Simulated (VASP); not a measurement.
Crystal: Cs2NdSe.

```
Cs Nd Se
1.0
     5.05138    0.00000    0.00000
     0.00000    5.05138    0.00000
     0.00000    0.00000   11.23020
Cs Nd Se
4 2 2
Direct
  0.50000 0.50000 0.00000
  0.00000 0.00000 0.00000
  0.00000 0.50000 0.35848
  0.50000 0.00000 0.64152
  0.00000 0.50000 0.73423
  0.50000 0.00000 0.26577
  0.50000 0.50000 0.50000
  0.00000 0.00000 0.50000
```

The cell was generated, and may not be a known phase.

| Property | Result |
| --- | --- |
| Program | VASP 6.6.1 |
| Task | relaxation of cell and atoms |
| Functional | PBE |
| Potentials or basis | VASP PAW PBE potentials, release 64 (Cs_sv, Nd_3, Se), 4f in core |
| Cutoff | 500 eV |
| k mesh | 4 × 4 × 2 |
| Occupations | gaussian, width 0.1 eV |
| Spin | no spin polarisation |

At the start: pressure 6.5 GPa; volume 35.82 Å³/atom.

How do energy, volume and symmetry change on relaxing?

Over 43 steps the energy falls by 1006.4 meV/atom and the volume is 67.48 Å³/atom (+88.4 %); space group P4/nmm (No. 129, to 0.1 Å) before and after.

Step by step:
| step | energy change (eV) | largest force (eV/Å) | pressure (GPa) | volume (Å³) |
| --- | --- | --- | --- | --- |
| 1 | 0.0000 | 2.1644 | 6.53 | 286.56 |
| 3 | -3.0967 | 2.1152 | -0.53 | 400.45 |
| 5 | -3.9784 | 1.8921 | -1.06 | 416.13 |
| 7 | -4.9357 | 1.1183 | -0.68 | 393.99 |
| 9 | -5.6133 | 1.0233 | 0.00 | 367.86 |
| 11 | -6.5748 | 1.2226 | 2.62 | 327.41 |
| 13 | -7.0481 | 0.6502 | 3.22 | 339.65 |
| 15 | -7.5500 | 0.2961 | -0.26 | 401.32 |
| 17 | -7.5547 | 0.2228 | -0.01 | 394.44 |
| 19 | -7.6230 | 0.3035 | 0.04 | 403.03 |
| 21 | -7.6650 | 0.2969 | 0.75 | 436.94 |
| 23 | -7.7141 | 0.3893 | 0.31 | 432.21 |
| 25 | -7.8193 | 0.6169 | -0.45 | 502.01 |
| 27 | -7.9222 | 0.4774 | -0.34 | 530.31 |
| 29 | -7.9734 | 0.2944 | -0.22 | 558.26 |
| 31 | -8.0127 | 0.1648 | 0.13 | 530.65 |
| 33 | -8.0315 | 0.1344 | 0.08 | 523.49 |
| 35 | -8.0363 | 0.1096 | 0.03 | 522.98 |
| 37 | -8.0419 | 0.0713 | 0.20 | 525.25 |
| 39 | -8.0451 | 0.0111 | 0.11 | 526.73 |
| 41 | -8.0476 | 0.0147 | -0.01 | 534.33 |
| 43 | -8.0514 | 0.0115 | 0.00 | 539.81 |

Final structure:
```
Cs Nd Se
1.0
     5.80003    0.00000    0.00000
     0.00000    5.80003    0.00000
     0.00000    0.00000   16.04648
Cs Nd Se
4 2 2
Direct
  0.50000 0.50000 0.00000
  0.00000 0.00000 0.00000
  0.00000 0.50000 0.27481
  0.50000 0.00000 0.72519
  0.00000 0.50000 0.53211
  0.50000 0.00000 0.46789
  0.50000 0.50000 0.50000
  0.00000 0.00000 0.50000
```

Caveat: the volume moved by over 15 % at a fixed basis, so the end points are rough; the run has no spin polarisation.

Cost: the PBE cell relaxation behind this (8 atoms in its input) took 56 min of wall time on one MPI rank of Intel Xeon 6975P-C (Granite Rapids). Command: `mpirun -np 1 vasp_std > vasp.out`. The host was shared with other jobs, which can slow a run.
